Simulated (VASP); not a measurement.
# Mn (P6/mmm) in VASP: single point with LDA

Aim: the single point of Mn with LDA.

Everything below comes from runs of VASP 6.6.1. Logs are shortened: lines on timing, memory, paths and dates and some standing lists are left out, and cuts for length are marked.

## (1) The cell of the first run

The structure is hexagonal, space group P6/mmm (No. 191). Conventional cell: a = 3.818 Å, b = 3.818 Å, c = 2.402 Å, α = 90.00°, β = 90.00°, γ = 120.00°. Within 3.2 Å of Mn (site symmetry 6/mmm) lie 14 Mn at 2.40 to 2.51 Å. Within 2.9 Å of Mn (site symmetry -6m2) lie 11 Mn at 2.20 to 2.51 Å.

This isn't the form of Mn at room conditions, which is a 58-atom cubic cell.

## (2) Single point, LDA

Contents of INCAR:

```
PREC     = Accurate       # precision mode
ENCUT    = 680            # plane-wave cutoff, eV
EDIFF    = 1E-6           # SCF threshold, eV
ISMEAR   = -1             # smearing method
SIGMA    = 0.1            # smearing width, eV
LREAL    = False          # projectors in reciprocal space
LASPH    = True           # aspherical terms in the spheres
NELM     = 120            # most SCF steps
ALGO     = Normal         # electronic algorithm
ISIF     = 2              # what is computed and relaxed
LWAVE    = False          # write WAVECAR
LCHARG   = False          # write CHGCAR
NBANDS   = 30             # bands
GGA_COMPAT= False
```

Contents of KPOINTS:

```
regular mesh
0
Gamma
  9 9 13
```

Contents of POSCAR:

```
Mn
1.0
    3.8183517261      0.0000000000      0.0000000000
   -1.9091758630      3.3067895954      0.0000000000
    0.0000000000      0.0000000000      2.4024539521
Mn
3
Direct
    1.0000000000      1.0000000000      0.0000000000
    0.3333333333      0.6666666667      0.5000000000
    0.6666666667      0.3333333333      0.5000000000
```

Potentials or basis: VASP PAW LDA potentials, release 64 (Mn_sv).

On the command line:

```sh
$ cat potpaw_LDA.64/Mn_sv/POTCAR > POTCAR
$ mpirun -np 1 vasp_std > vasp.out
```

OUTCAR:

```text
PREC = Accurate
   ENCUT = 680
   EDIFF = 1E-6
   ISMEAR = -1
   LREAL = False
   LASPH = True
   NELM = 120
   ISIF = 2

 ion  position               nearest neighbor table
   1  0.000  0.000  0.000-   2 2.51   3 2.51   2 2.51   3 2.51   2 2.51   2 2.51   3 2.51   3 2.51
                             3 2.51   3 2.51   2 2.51   2 2.51
   2  0.333  0.667  0.500-   3 2.20   3 2.20   3 2.20   1 2.51   1 2.51   1 2.51   1 2.51   1 2.51
                             1 2.51
   3  0.667  0.333  0.500-   2 2.20   2 2.20   2 2.20   1 2.51   1 2.51   1 2.51   1 2.51   1 2.51
                             1 2.51

  LATTYP: Found a hexagonal cell.
 ALAT       =     3.8183517261
 C/A-ratio  =     0.6291861317

  Lattice vectors:

 A1 = (   3.8183517261,   0.0000000000,   0.0000000000)
 A2 = (  -1.9091758630,   3.3067895954,   0.0000000000)
 A3 = (   0.0000000000,   0.0000000000,   2.4024539521)

Analysis of symmetry for initial positions (statically):
=====================================================================
 Subroutine PRICEL returns:
 Original cell was already a primitive cell.

 Routine SETGRP: Setting up the symmetry group for a
 hexagonal supercell.

 Subroutine GETGRP returns: Found 24 space group operations
 (whereof 24 operations were pure point group operations)
 out of a pool of 24 trial point group operations.

The static configuration has the point symmetry D_6h.

Analysis of symmetry for dynamics (positions and initial velocities):
=====================================================================
 Subroutine PRICEL returns:
 Original cell was already a primitive cell.

 Routine SETGRP: Setting up the symmetry group for a
 hexagonal supercell.

 Subroutine GETGRP returns: Found 24 space group operations
 (whereof 24 operations were pure point group operations)
 out of a pool of 24 trial point group operations.

The dynamic configuration has the point symmetry D_6h.

 Subroutine INISYM returns: Found 24 space group operations
 (whereof 24 operations are pure point group operations),
 and found     1 'primitive' translations

----------------------------------------------------------------------------------------

                                     Primitive cell

  volume of cell :      30.3346

  direct lattice vectors                    reciprocal lattice vectors
     3.818351726  0.000000000  0.000000000     0.261893108  0.151204056  0.000000000
    -1.909175863  3.306789595  0.000000000     0.000000000  0.302408113  0.000000000
     0.000000000  0.000000000  2.402453952     0.000000000  0.000000000  0.416241068

  length of vectors
     3.818351726  3.818351726  2.402453952     0.302408113  0.302408113  0.416241068

  position of ions in fractional coordinates (direct lattice)
     0.000000000  0.000000000  0.000000000
     0.333333333  0.666666667  0.500000000
     0.666666667  0.333333333  0.500000000

  ion indices of the primitive-cell ions
   primitive index   ion index
                 1           1
                 2           2
                 3           3

----------------------------------------------------------------------------------------

 KPOINTS: regular mesh

Automatic generation of k-mesh.
 Grid dimensions read from file:
 generate k-points for:    9    9   13

 Generating k-lattice:

  Cartesian coordinates                     Fractional coordinates (reciprocal lattice)
     0.029099234  0.016800451  0.000000000     0.111111111 -0.000000000  0.000000000
     0.000000000  0.033600901  0.000000000     0.000000000  0.111111111  0.000000000
     0.000000000  0.000000000  0.032018544     0.000000000  0.000000000  0.076923077

  Length of vectors
     0.033600901  0.033600901  0.032018544

  Shift w.r.t. Gamma in fractional coordinates (k-lattice)
     0.000000000  0.000000000  0.000000000

 Subroutine IBZKPT returns following result:
 ===========================================

 Found     84 irreducible k-points:

 Following reciprocal coordinates:
            Coordinates               Weight
  0.000000  0.000000  0.000000      1.000000
  0.111111  0.000000  0.000000      6.000000
  0.222222  0.000000  0.000000      6.000000
  0.333333  0.000000  0.000000      6.000000
  0.444444  0.000000  0.000000      6.000000
  0.111111  0.111111  0.000000      6.000000
[... 16 lines left out ...]
  0.333333  0.222222  0.076923     24.000000
  0.333333  0.333333  0.076923      4.000000
 [... further k-points ...]
   k-points           NKPTS =     84   k-points in BZ     NKDIM =     84   number of bands    NBANDS=     30
   number of dos      NEDOS =    301   number of ions     NIONS =      3
   total plane-waves  NPLWV =  20480
   dimension x,y,z NGX =    32 NGY =   32 NGZ =   20
   dimension x,y,z NGXF=    64 NGYF=   64 NGZF=   40
   ions per type =               3
   NGX,Y,Z   is equivalent  to a cutoff of  13.93, 13.93, 13.84 a.u.
   NGXF,Y,Z  is equivalent  to a cutoff of  27.86, 27.86, 27.68 a.u.
 SYSTEM =  unknown system
   PREC   = accura    normal or accurate (medium, high low for compatibility)
   ISTART =      0    job   : 0-new  1-cont  2-samecut
   ICHARG =      2    charge: 1-file 2-atom 10-const
   ISPIN  =      1    spin polarized calculation?
   LNONCOLLINEAR =      F non collinear calculations
   LSORBIT =      F    spin-orbit coupling
   LASPH  =      T    aspherical Exc in radial PAW
   ENCUT  =  680.0 eV  49.98 Ry    7.07 a.u.   8.12  8.12  5.11*2*pi/ulx,y,z
   NELM   =    120;   NELMIN=  2; NELMDL= -5     # of ELM steps
   EDIFF  = 0.1E-05   stopping-criterion for ELM
   LREAL  =      F    real-space projection
   EDIFFG = 0.1E-04   stopping-criterion for IOM
   NSW    =      0    number of steps for IOM
   IBRION =     -1    ionic relax: 0-MD 1-quasi-New 2-CG
   NFREE  =      0    steps in history (QN), initial steepest desc. (CG)
   ISIF   =      2    stress and relaxation
   ISYM   =      2    0-nonsym 1-usesym 2-fastsym
   POTIM  = 0.5000    time-step for ionic-motion
   TEBEG  =    0.0;   TEEND  =   0.0 temperature during run
   PSTRESS=    0.0 pullay stress
   NELECT =      45.0000    total number of electrons
   NUPDOWN=      -1.0000    fix difference up-down
   EMIN   =  10.00;   EMAX   =-10.00  energy-range for DOS
   EFERMI =   0.00;   METHOD = LEGACY
   ISMEAR =    -1;   SIGMA  =   0.10  broadening in eV -4-tet -1-fermi 0-gaus
   EFERMI_NEDOS =   21; number of points for ismear=-14 and -15
   IALGO  =     38    algorithm
   IMIX   =      4    mixing-type and parameters
     AMIX     =   0.40;   BMIX     =  1.00
     AMIX_MAG =   1.60;   BMIX_MAG =  1.00
  volume/ion in A,a.u.               =      10.11        68.24
  Fermi-wavevector in a.u.,A,eV,Ry     =   1.867095  3.528298 47.430519  3.486045
  Thomas-Fermi vector in A             =   2.913648
   LORBIT       =      0    0 simple, 1 ext, 2 COOP (PROOUT), +10 PAW based schemes
   GGA     = CA    functional components
   LHFCALC =     F    Hartree Fock is set to
   AEXX    =    0.0000 exact exchange contribution
   IVDW    =     0    specifies the selected vdW correction
   LEPSILON=     F    determine dielectric tensor
   LRPA    =     F    only Hartree local field effects (RPA)
 non-spin polarized calculation
  energy-cutoff  :      680.00
  volume of cell :       30.33
 maximum number of plane-waves:      1242
   NGX = 17   NGY = 17   NGZ = 11

 number of electron      45.0000006 magnetization

 Free energy of the ion-electron system (eV)
  ---------------------------------------------------
  ext. energy  EPLUGINS =         0.00000000
  ---------------------------------------------------
  free energy    TOTEN  =       -30.60744755 eV

  energy without entropy =      -30.50160137  energy(sigma->0) =      -30.55452446

 E-fermi :  14.5951     XC(G=0): -14.8600

 val. band max:       14.5740584179   @ k =   0.3333   0.0000   0.0000
 cond. band min:      14.5954680633   @ k =   0.4444   0.1111   0.4615
 fundamental gap:      0.0214096454
 Fermi energy:        14.5951347636

 k-point     1 :       0.0000    0.0000    0.0000
  band No.  band energies     occupation
      1     -63.8272      2.00000
      2     -63.4933      2.00000
      3     -63.4829      2.00000
      4     -33.3180      2.00000
      5     -33.3180      2.00000
      6     -32.9173      2.00000
[... 22 lines left out ...]
     29      23.9298      0.00000
     30      23.9448      0.00000

 k-point     2 :       0.1111    0.0000    0.0000
  band No.  band energies     occupation
      1     -63.8170      2.00000
      2     -63.5015      2.00000
      3     -63.4852      2.00000
      4     -33.3495      2.00000
      5     -33.3234      2.00000
      6     -32.8781      2.00000
[... 22 lines left out ...]
     29      21.8144      0.00000
     30      22.0880      0.00000

 k-point     3 :       0.2222    0.0000    0.0000
  band No.  band energies     occupation
      1     -63.7881      2.00000
      2     -63.5253      2.00000
      3     -63.4912      2.00000
      4     -33.4133      2.00000
      5     -33.3115      2.00000
      6     -32.7922      2.00000
[... 22 lines left out ...]
     29      19.7534      0.00000
     30      20.3433      0.00000

 k-point     4 :       0.3333    0.0000    0.0000
  band No.  band energies     occupation
      1     -63.7461      2.00000
      2     -63.5616      2.00000
      3     -63.4980      2.00000
      4     -33.4707      2.00000
      5     -33.2514      2.00000
      6     -32.7003      2.00000
[... 616 lines left out ...]
     29      17.6727      0.00000
     30      17.9907      0.00000

 k-point    23 :       0.3333    0.2222    0.0769
  band No.  band energies     occupation
      1     -63.6776      2.00000
      2     -63.6084      2.00000
      3     -63.5073      2.00000
      4     -33.4411      2.00000
      5     -33.1715      2.00000
      6     -32.9533      2.00000
[... 22 lines left out ...]
     29      16.6956      0.00000
     30      17.1053      0.00000

 k-point    24 :       0.3333    0.3333    0.0769
  band No.  band energies     occupation
      1     -63.6412      2.00000
      2     -63.6412      2.00000
      3     -63.5110      2.00000
      4     -33.4248      2.00000
      5     -33.0859      2.00000
      6     -33.0859      2.00000
[... 22 lines left out ...]
     29      16.5468      0.00000
     30      16.7355      0.00000

 [... further k-points ...]

------------------------ aborting loop because EDIFF is reached ----------------------------------------

  FORCE on cell =-STRESS in cart. coord.  units (eV):
  Direction    XX          YY          ZZ          XY          YZ          ZX
  --------------------------------------------------------------------------------------
  -------------------------------------------------------------------------------------
  Total       -0.1451417     -0.1451417     -0.1799293     -0.0000000      0.0000000      0.0000000
  in kB       -7.6659352     -7.6659352     -9.5033087     -0.0000000      0.0000000      0.0000000
  external PRESSURE =      -8.2783930 kB  Pullay stress =       0.0000000 kB

 VOLUME and BASIS-vectors are now :
 -----------------------------------------------------------------------------
  energy-cutoff  :      680.00
  volume of cell :       30.33
      direct lattice vectors                 reciprocal lattice vectors
     3.818351726  0.000000000  0.000000000     0.261893108  0.151204056  0.000000000
    -1.909175863  3.306789595  0.000000000     0.000000000  0.302408113  0.000000000
     0.000000000  0.000000000  2.402453952     0.000000000  0.000000000  0.416241068

 POSITION                                       TOTAL-FORCE (eV/Angst)
 -----------------------------------------------------------------------------------
      0.00000      0.00000      0.00000        -0.000000      0.000000      0.000000
     -0.00000      2.20453      1.20123         0.000000      0.000000      0.000000
      1.90918      1.10226      1.20123        -0.000000     -0.000000      0.000000
 -----------------------------------------------------------------------------------
    total drift:                               -0.000000      0.000000     -0.000000

  FREE ENERGIE OF THE ION-ELECTRON SYSTEM (eV)
  ---------------------------------------------------
  free  energy   TOTEN  =       -30.6074475497 eV

  energy  without entropy=      -30.5016013677  energy(sigma->0) =      -30.55452446
```

It took 77 s on 1 thread of Intel Xeon Platinum 8259CL at 2.50GHz (Skylake/Cascade Lake), shared host; peak memory 0.19 GiB.

What came out:

- Free energy: -30.6074 eV
- Pressure: -0.8 GPa
- Band gap on the k mesh: zero (an odd number of electrons rules out a gap without spin polarisation)

Caveat: the run has no spin polarisation.

The gap in the log of VASP goes by the Fermi energy; the results here count the filled bands.